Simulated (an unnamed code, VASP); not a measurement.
# One calculation of Li2LuSe2Cl, two programs

```
Li Lu Se Cl
1.0
     4.82954    0.00000    0.00000
     0.00000    4.82954    0.00000
     0.00000    0.00000    3.49111
Li Lu Se Cl
2 1 2 1
Direct
  0.00000 0.50000 0.50000
  0.50000 0.00000 0.50000
  0.50000 0.50000 0.50000
  0.00000 0.00000 0.50000
  0.00000 0.00000 0.00000
  0.50000 0.50000 0.00000
```

Alike in both runs: task relaxation of cell and atoms; functional PBE; k mesh 4 × 4 × 6; occupations gaussian, width 0.1 eV; no spin polarisation.

|  | VASP | unnamed code |
| --- | --- | --- |
| version | VASP 6.6.1 | unnamed code |
| potentials or method | VASP PAW PBE potentials, release 64 (Li_sv, Lu, Se, Cl), cutoff 600 eV | scalar-relativistic, plane waves, PAW |
| valence electrons in the cell | 50 | 70 |

|  | VASP | unnamed code | unnamed code less VASP |
| --- | --- | --- | --- |
| gap on the k mesh at the Fermi level, each at its own relaxed structure (eV) | none | none | - |
| relaxed volume (Å³/atom) | 28.06 | 28.82 | +0.762 |
| relaxed cell length with the largest relative difference (Å) | 5.157 | 5.230 | +0.0738 |

A gap of «none» marks a metal or a gap that the smearing closes. VASP's potentials hold 50 valence electrons a cell and the unnamed code's 70, so a difference there can come from the potentials and not from the codes.

Spin-orbit coupling is off throughout. Noted on VASP's run: the cutoff is short for stress, so the pressure is rough; the volume moved by over 15 %.

Time and hardware:

- unnamed code: 175 s of wall time on 1 thread of an Arm Neoverse V2, started by `dft run input.yaml --threads 1 --pin off --max-ram 2048MiB --backend cpu --events-out ev --progress --plain --runs-dir out`.

Each time is that of a single run on a shared host, so it is rough. The unnamed code's time covers its whole relaxation, of 15 steps. The unnamed code was a development build.
